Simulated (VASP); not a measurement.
Wanted: the native input for a VASP 6.6.1 run.

| Item | Value |
| --- | --- |
| Task | single point |
| Functional | LDA |
| Potentials or basis | VASP PAW LDA potentials, release 64 (Hf_pv, C) |
| Cutoff | 600 eV |
| k mesh | 12 × 12 × 12 |
| Occupations | gaussian, width 0.1 eV |
| Spin | no spin polarisation |
| Dipole correction | no |
| Further INCAR settings | ALGO = Normal; EDIFF = 1e-06; NBANDS = 14 |

The structure of HfC lies in POSCAR:

```
HfC
1.0
    0.0000000000      2.2865993147      2.2865993147
    2.2865993147      0.0000000000      2.2865993147
    2.2865993147      2.2865993147      0.0000000000
Hf C
1 1
Direct
    0.0000000000      0.0000000000      0.0000000000
    0.5000000000      0.5000000000      0.5000000000
```

One way to write it, as run:

INCAR

```
ALGO = Normal ; EDIFF = 1E-6
ENCUT = 600 ; GGA = CA
GGA_COMPAT = False ; ISIF = 2
ISMEAR = 0 ; LASPH = True
LCHARG = True ; LELF = True
LREAL = False ; LVHAR = True
LWAVE = False ; NBANDS = 14
NELM = 120 ; PREC = Accurate
SIGMA = 0.1
```

KPOINTS

```
k-points
0
Gamma
  12 12 12
```

Potentials or basis: VASP PAW LDA potentials, release 64 (Hf_pv, C).

Command:

```console
$ cat potpaw_LDA.64/Hf_pv/POTCAR potpaw_LDA.64/C/POTCAR > POTCAR
$ mpirun -np 1 vasp_std > vasp.out
```

Results of the run:

```json
{
 "Pressure": "0.5 GPa",
 "Band gap on the k mesh": "zero (bands 7 and 8 overlap by 1.47 eV)"
}
```

Caveat: spin-orbit coupling is left out, which moves the levels of the heavy elements.

Wall time 35 s on 1 thread of Intel(R) Xeon(R) Processor (Emerald Rapids), on a shared host, peak memory 0.16 GiB.
